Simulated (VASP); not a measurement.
# MgSe (I4/mmm) in VASP: a series of runs, part 2 of 2

VASP 6.6.1. Earlier steps stand in the parts before.

### 3 Single point, LDA (strain +0.000 along x and y, +0.025 along z)

The input, INCAR:

```
  PREC = Accurate
  ENCUT = 600
  EDIFF = 1E-6
  ISMEAR = 0
  SIGMA = 0.05
  LREAL = False
  LASPH = True
  NELM = 120
  ALGO = Normal
  ISIF = 2
  LWAVE = False
  LCHARG = False
  NBANDS = 11
  GGA_COMPAT = False
```

The input, KPOINTS:

```
Automatic mesh
0
Gamma
  8 8 8
```

The input, POSCAR:

```
MgSe
1.0
    0.0000000000      2.7255000000      2.7936375000
    2.7255000000      0.0000000000      2.7936375000
    2.7255000000      2.7255000000      0.0000000000
Mg Se
1 1
Direct
    0.0000000000      0.0000000000      0.0000000000
    0.5000000000      0.5000000000      0.5000000000
```

Potentials or basis: VASP PAW LDA potentials, release 64 (Mg, Se).

Command:

```sh
$ cat potpaw_LDA.64/Mg/POTCAR potpaw_LDA.64/Se/POTCAR > POTCAR
$ mpirun -np 1 vasp_std > vasp.out
```

OUTCAR:

```text
PREC = Accurate
   ENCUT = 600
   EDIFF = 1E-6
   ISMEAR = 0
   LREAL = False
   LASPH = True
   NELM = 120
   ISIF = 2

 ion  position               nearest neighbor table
   1  0.000  0.000  0.000-   2 2.73   2 2.73   2 2.73   2 2.73   2 2.79   2 2.79
   2  0.500  0.500  0.500-   1 2.73   1 2.73   1 2.73   1 2.73   1 2.79   1 2.79

  LATTYP: Found a body centered tetragonal cell.
 ALAT       =     3.8544390642
 C/A-ratio  =     1.4495689014

  Lattice vectors:

 A1 = (  -2.7255000000,   0.0000000000,   2.7936375000)
 A2 = (   2.7255000000,   0.0000000000,   2.7936375000)
 A3 = (   0.0000000000,   2.7255000000,  -2.7936375000)

Analysis of symmetry for initial positions (statically):
=====================================================================
 Subroutine PRICEL returns:
 Original cell was already a primitive cell.

 Routine SETGRP: Setting up the symmetry group for a
 body centered tetragonal supercell.

 Subroutine GETGRP returns: Found 16 space group operations
 (whereof 16 operations were pure point group operations)
 out of a pool of 16 trial point group operations.

The static configuration has the point symmetry D_4h.

Analysis of symmetry for dynamics (positions and initial velocities):
=====================================================================
 Subroutine PRICEL returns:
 Original cell was already a primitive cell.

 Routine SETGRP: Setting up the symmetry group for a
 body centered tetragonal supercell.

 Subroutine GETGRP returns: Found 16 space group operations
 (whereof 16 operations were pure point group operations)
 out of a pool of 16 trial point group operations.

The dynamic configuration has the point symmetry D_4h.

 Subroutine INISYM returns: Found 16 space group operations
 (whereof 16 operations are pure point group operations),
 and found     1 'primitive' translations

----------------------------------------------------------------------------------------

                                     Primitive cell

[... 117 lines left out ...]
   AEXX    =    0.0000 exact exchange contribution
   IVDW    =     0    specifies the selected vdW correction
   LEPSILON=     F    determine dielectric tensor
   LRPA    =     F    only Hartree local field effects (RPA)
 non-spin polarized calculation
 Gauss-broadening in eV      SIGMA  =   0.05
  energy-cutoff  :      600.00
  volume of cell :       41.50
 maximum number of plane-waves:      1407
   NGX = 15   NGY = 15   NGZ = 15

 number of electron       8.0000000 magnetization

 Free energy of the ion-electron system (eV)
  ---------------------------------------------------
  ext. energy  EPLUGINS =         0.00000000
  ---------------------------------------------------
  free energy    TOTEN  =        -8.56637097 eV

  energy without entropy =       -8.56637097  energy(sigma->0) =       -8.56637097

 E-fermi :   3.3017     XC(G=0):  -9.6506

 val. band max:        3.0371599829   @ k =   0.0000   0.0000   0.0000
 cond. band min:       4.5342442384   @ k =   0.5000   0.0000   0.5000
 fundamental gap:      1.4970842555
 Fermi energy:         3.3017351920

 k-point     1 :       0.0000    0.0000    0.0000
  band No.  band energies     occupation
      1      -9.8779      2.00000
      2       2.9168      2.00000
      3       2.9168      2.00000
      4       3.0372      2.00000
      5       5.1975      0.00000
      6      10.1763      0.00000
      7      10.4069      0.00000
      8      10.4069      0.00000
      9      12.6598      0.00000
     10      13.0380      0.00000
     11      13.3820      0.00000
[... 309 lines left out ...]
 k-point    24 :       0.3750   -0.0000    0.1250
  band No.  band energies     occupation
      1      -9.0466      2.00000
      2      -0.9355      2.00000
      3       2.0538      2.00000
      4       2.1459      2.00000
      5       7.2968      0.00000
      6       8.6413      0.00000
      7      10.0671      0.00000
      8      10.4879      0.00000
      9      12.8315      0.00000
     10      14.4335      0.00000
     11      15.0488      0.00000

 [... further k-points ...]

------------------------ aborting loop because EDIFF is reached ----------------------------------------

  FORCE on cell =-STRESS in cart. coord.  units (eV):
  Direction    XX          YY          ZZ          XY          YZ          ZX
  --------------------------------------------------------------------------------------
  -------------------------------------------------------------------------------------
  Total       -0.8250966     -0.8250966     -1.2722238      0.0000000     -0.0000000     -0.0000000
  in kB      -31.8509909    -31.8509909    -49.1113270      0.0000000     -0.0000000     -0.0000000
  external PRESSURE =     -37.6044363 kB  Pullay stress =       0.0000000 kB

 VOLUME and BASIS-vectors are now :
 -----------------------------------------------------------------------------
  energy-cutoff  :      600.00
  volume of cell :       41.50
      direct lattice vectors                 reciprocal lattice vectors
     0.000000000  2.725500000  2.793637500    -0.183452578  0.183452578  0.178978124
     2.725500000  0.000000000  2.793637500     0.183452578 -0.183452578  0.178978124
     2.725500000  2.725500000  0.000000000     0.183452578  0.183452578 -0.178978124

 POSITION                                       TOTAL-FORCE (eV/Angst)
 -----------------------------------------------------------------------------------
      0.00000      0.00000      0.00000         0.000000     -0.000000      0.000000
      2.72550      2.72550      2.79364        -0.000000      0.000000      0.000000
 -----------------------------------------------------------------------------------
    total drift:                               -0.000000     -0.000000      0.000000

  FREE ENERGIE OF THE ION-ELECTRON SYSTEM (eV)
  ---------------------------------------------------
  free  energy   TOTEN  =        -8.5663709739 eV

  energy  without entropy=       -8.5663709739  energy(sigma->0) =       -8.56637097
```

OSZICAR:

```text
N       E                     dE             d eps       ncg     rms          rms(c)
DAV:   1     0.246127117488E+02    0.24613E+02   -0.37782E+03  1322   0.662E+02
DAV:   2    -0.726319419572E+01   -0.31876E+02   -0.30157E+02  1613   0.998E+01
DAV:   3    -0.890976434944E+01   -0.16466E+01   -0.16434E+01  1624   0.245E+01
DAV:   4    -0.891783309595E+01   -0.80687E-02   -0.80683E-02  1503   0.198E+00
DAV:   5    -0.891787174230E+01   -0.38646E-04   -0.38646E-04  1618   0.140E-01    0.302E+00
DAV:   6    -0.862156492487E+01    0.29631E+00   -0.54424E-01  1430   0.265E+00    0.186E+00
DAV:   7    -0.857057994235E+01    0.50985E-01   -0.19839E-01  1534   0.168E+00    0.926E-01
DAV:   8    -0.856657305576E+01    0.40069E-02   -0.10690E-02  1399   0.502E-01    0.256E-01
DAV:   9    -0.856638830027E+01    0.18476E-03   -0.48627E-04  1484   0.101E-01    0.126E-01
DAV:  10    -0.856637338689E+01    0.14913E-04   -0.15747E-04  1460   0.517E-02    0.442E-02
DAV:  11    -0.856637107081E+01    0.23161E-05   -0.59664E-06  1478   0.116E-02    0.901E-03
DAV:  12    -0.856637097392E+01    0.96889E-07   -0.45876E-07   733   0.337E-03
   1 F= -.85663710E+01 E0= -.85663710E+01  d E =-.380954E-16
```

It took 39 s on 1 thread of Intel Xeon 8259CL, shared host; peak memory 0.18 GiB.

What came out:

| Item | Value |
| --- | --- |
| Free energy | -8.5664 eV |
| Pressure | -3.8 GPa |
| Band gap on the k mesh | 1.50 eV (least direct gap 2.16 eV) |

Levels at points of the mesh, in eV from the valence-band top:
```
           k point  band 1  band 2  band 3  band 4  band 5  band 6  band 7  band 8
(0.00, 0.00, 0.00)  -12.92   -0.12   -0.12    0.00    2.16    7.14    7.37    7.37
(0.50, 0.00, 0.00)  -11.85   -4.94   -0.67   -0.60    3.59    5.78    6.01    8.16
(0.50, 0.50, 0.00)  -11.60   -4.25   -1.75   -1.75    1.61    3.94   11.10   11.78
(0.50, 0.00, 0.50)  -11.52   -4.23   -1.96   -1.74    1.50    3.86   11.28   11.35
```

Caveat: the cell differs from its parent crystal (strain +0.000 along x and y, +0.025 along z); the cell stands under tension. A k mesh can miss the band edges.
